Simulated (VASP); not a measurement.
# MnV (Pm-3m) in VASP: notebook

Runs on MnV. Level: LDA. Tasks: single point.

Everything below comes from runs of VASP 6.6.1. Logs are shortened: lines on timing, memory, paths and dates and some standing lists are left out, and cuts for length are marked.

### 1 The cell of the first run

Symmetry: Pm-3m, No. 221, cubic system. Conventional cell: a = 2.792 Å, b = 2.792 Å, c = 2.792 Å, α = 90.00°, β = 90.00°, γ = 90.00°. Mn (site symmetry m-3m) has 8 V at 2.42 Å and 6 Mn at 2.79 Å within 3.2 Å. V (site symmetry m-3m) has 8 Mn at 2.42 Å and 6 V at 2.79 Å within 3.2 Å.

### 2 Single point, LDA

INCAR reads:

```
SYSTEM = MnV
PREC = Accurate
ENCUT = 500
EDIFF = 1E-6
ISMEAR = -1
SIGMA = 0.15
LREAL = .FALSE.
LASPH = .TRUE.
NELM = 120
ALGO = Normal
ISIF = 2
LWAVE = .FALSE.
LCHARG = .TRUE.
LELF = .TRUE.
LVHAR = .TRUE.
NBANDS = 20
GGA_COMPAT = .FALSE.
```

KPOINTS reads:

```
Automatic mesh
0
G
  16 16 16
  0 0 0
```

POSCAR reads:

```
MnV
1.0
    2.7918514865      0.0000000000      0.0000000000
    0.0000000000      2.7918514865      0.0000000000
    0.0000000000      0.0000000000      2.7918514865
Mn V
1 1
Direct
    0.0000000000      0.0000000000      0.0000000000
    0.5000000000      0.5000000000      0.5000000000
```

Potentials or basis: VASP PAW LDA potentials, release 64 (Mn_pv, V_sv).

Launch:

```console
$ cat potpaw_LDA.64/Mn_pv/POTCAR potpaw_LDA.64/V_sv/POTCAR > POTCAR
$ mpirun -np 1 vasp_std > vasp.out
```

OUTCAR:

```text
SYSTEM = MnV
   PREC = Accurate
   ENCUT = 500
   EDIFF = 1E-6
   ISMEAR = -1
   LREAL = .FALSE.
   LASPH = .TRUE.
   NELM = 120
   ISIF = 2

 ion  position               nearest neighbor table
   1  0.000  0.000  0.000-   2 2.42   2 2.42   2 2.42   2 2.42   2 2.42   2 2.42   2 2.42   2 2.42

   2  0.500  0.500  0.500-   1 2.42   1 2.42   1 2.42   1 2.42   1 2.42   1 2.42   1 2.42   1 2.42

  LATTYP: Found a simple cubic cell.
 ALAT       =     2.7918514865

  Lattice vectors:

 A1 = (   2.7918514865,   0.0000000000,   0.0000000000)
 A2 = (   0.0000000000,   2.7918514865,   0.0000000000)
 A3 = (   0.0000000000,   0.0000000000,   2.7918514865)

Analysis of symmetry for initial positions (statically):
=====================================================================
 Subroutine PRICEL returns:
 Original cell was already a primitive cell.

 Routine SETGRP: Setting up the symmetry group for a
 simple cubic supercell.

 Subroutine GETGRP returns: Found 48 space group operations
 (whereof 48 operations were pure point group operations)
 out of a pool of 48 trial point group operations.

The static configuration has the point symmetry O_h .

Analysis of symmetry for dynamics (positions and initial velocities):
=====================================================================
 Subroutine PRICEL returns:
 Original cell was already a primitive cell.

 Routine SETGRP: Setting up the symmetry group for a
 simple cubic supercell.

 Subroutine GETGRP returns: Found 48 space group operations
 (whereof 48 operations were pure point group operations)
 out of a pool of 48 trial point group operations.

The dynamic configuration has the point symmetry O_h .

 Subroutine INISYM returns: Found 48 space group operations
 (whereof 48 operations are pure point group operations),
 and found     1 'primitive' translations

----------------------------------------------------------------------------------------

                                     Primitive cell

  volume of cell :      21.7609

  direct lattice vectors                    reciprocal lattice vectors
     2.791851487  0.000000000  0.000000000     0.358185242  0.000000000  0.000000000
     0.000000000  2.791851487  0.000000000     0.000000000  0.358185242  0.000000000
     0.000000000  0.000000000  2.791851487     0.000000000  0.000000000  0.358185242

  length of vectors
     2.791851487  2.791851487  2.791851487     0.358185242  0.358185242  0.358185242

  position of ions in fractional coordinates (direct lattice)
     0.000000000  0.000000000  0.000000000
     0.500000000  0.500000000  0.500000000

  ion indices of the primitive-cell ions
   primitive index   ion index
                 1           1
                 2           2

----------------------------------------------------------------------------------------

 KPOINTS: Automatic mesh

Automatic generation of k-mesh.
 Grid dimensions read from file:
 generate k-points for:   16   16   16

 Generating k-lattice:

  Cartesian coordinates                     Fractional coordinates (reciprocal lattice)
     0.022386578  0.000000000  0.000000000     0.062500000  0.000000000  0.000000000
     0.000000000  0.022386578  0.000000000     0.000000000  0.062500000  0.000000000
     0.000000000  0.000000000  0.022386578     0.000000000  0.000000000  0.062500000

  Length of vectors
     0.022386578  0.022386578  0.022386578

  Shift w.r.t. Gamma in fractional coordinates (k-lattice)
     0.000000000  0.000000000  0.000000000

 Subroutine IBZKPT returns following result:
 ===========================================

 Found    165 irreducible k-points:

 Following reciprocal coordinates:
            Coordinates               Weight
  0.000000  0.000000  0.000000      1.000000
  0.062500  0.000000  0.000000      6.000000
  0.125000  0.000000  0.000000      6.000000
  0.187500  0.000000  0.000000      6.000000
  0.250000  0.000000  0.000000      6.000000
  0.312500  0.000000  0.000000      6.000000
[... 16 lines left out ...]
  0.437500  0.125000  0.000000     24.000000
  0.500000  0.125000  0.000000     12.000000
 [... further k-points ...]
   k-points           NKPTS =    165   k-points in BZ     NKDIM =    165   number of bands    NBANDS=     20
   number of dos      NEDOS =    301   number of ions     NIONS =      2
   total plane-waves  NPLWV =   8000
   dimension x,y,z NGX =    20 NGY =   20 NGZ =   20
   dimension x,y,z NGXF=    40 NGYF=   40 NGZF=   40
   ions per type =               1   1
   NGX,Y,Z   is equivalent  to a cutoff of  11.91, 11.91, 11.91 a.u.
   NGXF,Y,Z  is equivalent  to a cutoff of  23.82, 23.82, 23.82 a.u.
 SYSTEM =  MnV
   PREC   = accura    normal or accurate (medium, high low for compatibility)
   ISTART =      0    job   : 0-new  1-cont  2-samecut
   ICHARG =      2    charge: 1-file 2-atom 10-const
   ISPIN  =      1    spin polarized calculation?
   LNONCOLLINEAR =      F non collinear calculations
   LSORBIT =      F    spin-orbit coupling
   LASPH  =      T    aspherical Exc in radial PAW
   ENCUT  =  500.0 eV  36.75 Ry    6.06 a.u.   5.09  5.09  5.09*2*pi/ulx,y,z
   NELM   =    120;   NELMIN=  2; NELMDL= -5     # of ELM steps
   EDIFF  = 0.1E-05   stopping-criterion for ELM
   LREAL  =      F    real-space projection
   EDIFFG = 0.1E-04   stopping-criterion for IOM
   NSW    =      0    number of steps for IOM
   IBRION =     -1    ionic relax: 0-MD 1-quasi-New 2-CG
   NFREE  =      0    steps in history (QN), initial steepest desc. (CG)
   ISIF   =      2    stress and relaxation
   ISYM   =      2    0-nonsym 1-usesym 2-fastsym
   POTIM  = 0.5000    time-step for ionic-motion
   TEBEG  =    0.0;   TEEND  =   0.0 temperature during run
   PSTRESS=    0.0 pullay stress
   NELECT =      26.0000    total number of electrons
   NUPDOWN=      -1.0000    fix difference up-down
   EMIN   =  10.00;   EMAX   =-10.00  energy-range for DOS
   EFERMI =   0.00;   METHOD = LEGACY
   ISMEAR =    -1;   SIGMA  =   0.15  broadening in eV -4-tet -1-fermi 0-gaus
   EFERMI_NEDOS =   21; number of points for ismear=-14 and -15
   IALGO  =     38    algorithm
   IMIX   =      4    mixing-type and parameters
     AMIX     =   0.40;   BMIX     =  1.00
     AMIX_MAG =   1.60;   BMIX_MAG =  1.00
  volume/ion in A,a.u.               =      10.88        73.42
  Fermi-wavevector in a.u.,A,eV,Ry     =   1.737162  3.282760 41.058730  3.017732
  Thomas-Fermi vector in A             =   2.810438
   LORBIT       =      0    0 simple, 1 ext, 2 COOP (PROOUT), +10 PAW based schemes
   GGA     = CA    functional components
   LHFCALC =     F    Hartree Fock is set to
   AEXX    =    0.0000 exact exchange contribution
   IVDW    =     0    specifies the selected vdW correction
   LEPSILON=     F    determine dielectric tensor
   LRPA    =     F    only Hartree local field effects (RPA)
 non-spin polarized calculation
  energy-cutoff  :      500.00
  volume of cell :       21.76
 maximum number of plane-waves:       568
   NGX = 11   NGY = 11   NGZ = 11

 number of electron      25.9999997 magnetization

 Free energy of the ion-electron system (eV)
  ---------------------------------------------------
  ext. energy  EPLUGINS =         0.00000000
  ---------------------------------------------------
  free energy    TOTEN  =       -20.73535213 eV

  energy without entropy =      -20.65789659  energy(sigma->0) =      -20.69662436

 E-fermi :  11.6644     XC(G=0): -14.3862

 val. band max:       11.6500507293   @ k =   0.4375   0.3750   0.0625
 cond. band min:      11.6817821018   @ k =   0.5000   0.4375   0.1250
 fundamental gap:      0.0317313725
 Fermi energy:        11.6644477731

 k-point     1 :       0.0000    0.0000    0.0000
  band No.  band energies     occupation
      1     -51.8067      2.00000
      2     -35.8627      2.00000
      3     -35.8627      2.00000
      4     -35.8627      2.00000
      5     -25.9061      2.00000
      6     -25.9061      2.00000
[... 12 lines left out ...]
     19      22.8636      0.00000
     20      22.8636      0.00000

 k-point     2 :       0.0625    0.0000    0.0000
  band No.  band energies     occupation
      1     -51.8054      2.00000
      2     -35.8674      2.00000
      3     -35.8620      2.00000
      4     -35.8620      2.00000
      5     -25.9210      2.00000
      6     -25.9059      2.00000
[... 12 lines left out ...]
     19      22.4445      0.00000
     20      23.0836      0.00000

 k-point     3 :       0.1250    0.0000    0.0000
  band No.  band energies     occupation
      1     -51.8016      2.00000
      2     -35.8801      2.00000
      3     -35.8597      2.00000
      4     -35.8597      2.00000
      5     -25.9629      2.00000
      6     -25.9052      2.00000
[... 12 lines left out ...]
     19      21.4062      0.00000
     20      23.6997      0.00000

 k-point     4 :       0.1875    0.0000    0.0000
  band No.  band energies     occupation
      1     -51.7959      2.00000
      2     -35.8992      2.00000
      3     -35.8562      2.00000
      4     -35.8562      2.00000
      5     -26.0252      2.00000
      6     -25.9041      2.00000
[... 12 lines left out ...]
     19      20.0964      0.00000
     20      24.6175      0.00000

 k-point     5 :       0.2500    0.0000    0.0000
  band No.  band energies     occupation
      1     -51.7892      2.00000
      2     -35.9215      2.00000
      3     -35.8521      2.00000
      4     -35.8521      2.00000
      5     -26.0981      2.00000
      6     -25.9029      2.00000
[... 12 lines left out ...]
     19      18.7420      0.00000
     20      25.7464      0.00000

 k-point     6 :       0.3125    0.0000    0.0000
  band No.  band energies     occupation
      1     -51.7825      2.00000
      2     -35.9438      2.00000
      3     -35.8480      2.00000
      4     -35.8480      2.00000
      5     -26.1705      2.00000
      6     -25.9016      2.00000
[... 12 lines left out ...]
     19      17.4858      0.00000
     20      27.0183      0.00000

 k-point     7 :       0.3750    0.0000    0.0000
  band No.  band energies     occupation
      1     -51.7768      2.00000
      2     -35.9626      2.00000
      3     -35.8445      2.00000
      4     -35.8445      2.00000
      5     -26.2314      2.00000
      6     -25.9006      2.00000
[... 12 lines left out ...]
     19      16.4489      0.00000
     20      28.3819      0.00000
[... 277 lines left out ...]
 k-point    20 :       0.2500    0.1250    0.0000
  band No.  band energies     occupation
      1     -51.7834      2.00000
      2     -35.9223      2.00000
      3     -35.8714      2.00000
      4     -35.8496      2.00000
      5     -26.0922      2.00000
      6     -25.9515      2.00000
[... 12 lines left out ...]
     19      19.1807      0.00000
     20      24.0322      0.00000

 k-point    21 :       0.3125    0.1250    0.0000
  band No.  band energies     occupation
      1     -51.7764      2.00000
      2     -35.9453      2.00000
      3     -35.8689      2.00000
      4     -35.8457      2.00000
      5     -26.1614      2.00000
      6     -25.9484      2.00000
[... 12 lines left out ...]
     19      17.8538      0.00000
     20      25.0119      0.00000

 k-point    22 :       0.3750    0.1250    0.0000
  band No.  band energies     occupation
      1     -51.7704      2.00000
      2     -35.9648      2.00000
      3     -35.8667      2.00000
      4     -35.8424      2.00000
      5     -26.2198      2.00000
      6     -25.9458      2.00000
[... 12 lines left out ...]
     19      16.6995      0.00000
     20      25.9977      0.00000

 k-point    23 :       0.4375    0.1250    0.0000
  band No.  band energies     occupation
      1     -51.7664      2.00000
      2     -35.9778      2.00000
      3     -35.8652      2.00000
      4     -35.8402      2.00000
      5     -26.2586      2.00000
      6     -25.9439      2.00000
[... 12 lines left out ...]
     19      15.8511      0.00000
     20      26.9221      0.00000

 k-point    24 :       0.5000    0.1250    0.0000
  band No.  band energies     occupation
      1     -51.7650      2.00000
      2     -35.9824      2.00000
      3     -35.8647      2.00000
      4     -35.8394      2.00000
      5     -26.2722      2.00000
      6     -25.9433      2.00000
[... 12 lines left out ...]
     19      15.5153      0.00000
     20      27.5025      0.00000

 [... further k-points ...]

------------------------ aborting loop because EDIFF is reached ----------------------------------------

  FORCE on cell =-STRESS in cart. coord.  units (eV):
  Direction    XX          YY          ZZ          XY          YZ          ZX
  --------------------------------------------------------------------------------------
  -------------------------------------------------------------------------------------
  Total        0.8684730      0.8684730      0.8684730     -0.0000000      0.0000000     -0.0000000
  in kB       63.9425524     63.9425524     63.9425524     -0.0000000      0.0000000     -0.0000000
  external PRESSURE =      63.9425524 kB  Pullay stress =       0.0000000 kB

 VOLUME and BASIS-vectors are now :
 -----------------------------------------------------------------------------
  energy-cutoff  :      500.00
  volume of cell :       21.76
      direct lattice vectors                 reciprocal lattice vectors
     2.791851487  0.000000000  0.000000000     0.358185242  0.000000000  0.000000000
     0.000000000  2.791851487  0.000000000     0.000000000  0.358185242  0.000000000
     0.000000000  0.000000000  2.791851487     0.000000000  0.000000000  0.358185242

 POSITION                                       TOTAL-FORCE (eV/Angst)
 -----------------------------------------------------------------------------------
      0.00000      0.00000      0.00000         0.000000      0.000000      0.000000
      1.39593      1.39593      1.39593         0.000000      0.000000      0.000000
 -----------------------------------------------------------------------------------
    total drift:                               -0.000000      0.000000      0.000000

  FREE ENERGIE OF THE ION-ELECTRON SYSTEM (eV)
  ---------------------------------------------------
  free  energy   TOTEN  =       -20.7353521274 eV

  energy  without entropy=      -20.6578965878  energy(sigma->0) =      -20.69662436
```

Wall time 39 s (1 thread of Intel Xeon 8481C, shared host); peak memory 0.17 GiB.

Results:

```
Free energy            : -20.7354 eV
Pressure               : 6.4 GPa
Band gap on the k mesh : zero (bands 13 and 14 overlap by 1.46 eV)
```

Levels at points of the mesh, in eV from the Fermi level:
| k point | band 11 | band 12 | band 13 | band 14 | band 15 | band 16 |
| --- | --- | --- | --- | --- | --- | --- |
| (0.00, 0.00, 0.00) | -1.00 | -1.00 | -1.00 | 1.29 | 1.29 | 3.02 |
| (0.50, 0.00, 0.00) | -1.63 | -0.80 | -0.80 | 0.13 | 0.16 | 0.16 |
| (0.50, 0.50, 0.00) | -2.64 | 0.81 | 0.96 | 1.46 | 1.46 | 1.61 |
| (0.50, 0.50, 0.50) | -2.38 | -2.38 | -2.38 | 0.87 | 0.87 | 2.72 |

Caveat: the cell stands under pressure; the run has no spin polarisation. Spin polarisation is off, so any magnetic state and its effect on volume and gap are missing.

### 3 Single point, LDA, collinear spin, ferromagnetic start

This run uses another cell than the first one, of 12.19 Å³/atom.

INCAR reads:

```
SYSTEM = MnV
PREC = Accurate
ENCUT = 500
EDIFF = 1E-6
ISMEAR = 0
SIGMA = 0.1
LREAL = .False.
LASPH = .True.
NELM = 200
ALGO = Normal
ISIF = 2
LWAVE = .False.
LCHARG = .True.
ISPIN = 2
MAGMOM = 4 2
LORBIT = 11
LMAXMIX = 4
LELF = .True.
LVHAR = .True.
NBANDS = 24
GGA_COMPAT = .False.
```

KPOINTS reads:

```
Automatic mesh
0
Gamma
  6 6 6
  0 0 0
```

POSCAR reads:

```
MnV
1.0
    2.9000000000      0.0000000000      0.0000000000
    0.0000000000      2.9000000000      0.0000000000
    0.0000000000      0.0000000000      2.9000000000
Mn V
1 1
Direct
    0.0000000000      0.0000000000      0.0000000000
    0.5000000000      0.5000000000      0.5000000000
```

Potentials or basis: VASP PAW LDA potentials, release 64 (Mn_pv, V_sv).

Launch:

```console
$ cat potpaw_LDA.64/Mn_pv/POTCAR potpaw_LDA.64/V_sv/POTCAR > POTCAR
$ mpirun -np 1 vasp_std > vasp.out
```

Wall time 30 s (1 thread of Intel Xeon 8481C, shared host); peak memory 0.14 GiB.

The run converged. Its results:

```yaml
Free_energy: -20.5592 eV
Pressure: -21.3 GPa
Band_gap_on_the_k_mesh: zero (filled and empty bands overlap)
Net_moment: 0.00 μB per cell
Valence_electrons_inside_the_program's_atomic_spheres: Mn 11.93; V 11.65
```

Levels at points of the mesh, in eV from the Fermi level:
Spin up:
| k point | band 10 | band 11 | band 12 | band 13 | band 14 | band 15 | band 16 | band 17 |
| --- | --- | --- | --- | --- | --- | --- | --- | --- |
| (0.00, 0.00, 0.00) | -4.01 | -0.87 | -0.87 | -0.87 | 1.10 | 1.10 | 2.56 | 2.56 |
| (0.50, 0.00, 0.00) | -1.95 | -1.32 | -0.71 | -0.71 | 0.10 | 0.14 | 0.14 | 1.43 |
| (0.50, 0.50, 0.00) | -2.26 | -2.26 | 0.65 | 0.77 | 1.14 | 1.14 | 1.37 | 2.24 |
| (0.50, 0.50, 0.50) | -2.14 | -2.13 | -2.13 | -2.13 | 0.70 | 0.70 | 2.31 | 2.31 |
Spin down:
| k point | band 10 | band 11 | band 12 | band 13 | band 14 | band 15 | band 16 | band 17 |
| --- | --- | --- | --- | --- | --- | --- | --- | --- |
| (0.00, 0.00, 0.00) | -4.01 | -0.87 | -0.87 | -0.87 | 1.10 | 1.10 | 2.56 | 2.56 |
| (0.50, 0.00, 0.00) | -1.95 | -1.32 | -0.71 | -0.71 | 0.10 | 0.14 | 0.14 | 1.43 |
| (0.50, 0.50, 0.00) | -2.26 | -2.26 | 0.65 | 0.77 | 1.14 | 1.14 | 1.37 | 2.24 |
| (0.50, 0.50, 0.50) | -2.14 | -2.13 | -2.13 | -2.13 | 0.70 | 0.70 | 2.31 | 2.31 |

Caveat: the k points lie up to 0.36 Å⁻¹ apart, too coarse for converged energies and pressures of a metal; the moments typed at the start vanished in this run.

The gap in the log of VASP goes by the Fermi energy; the results here count the filled bands.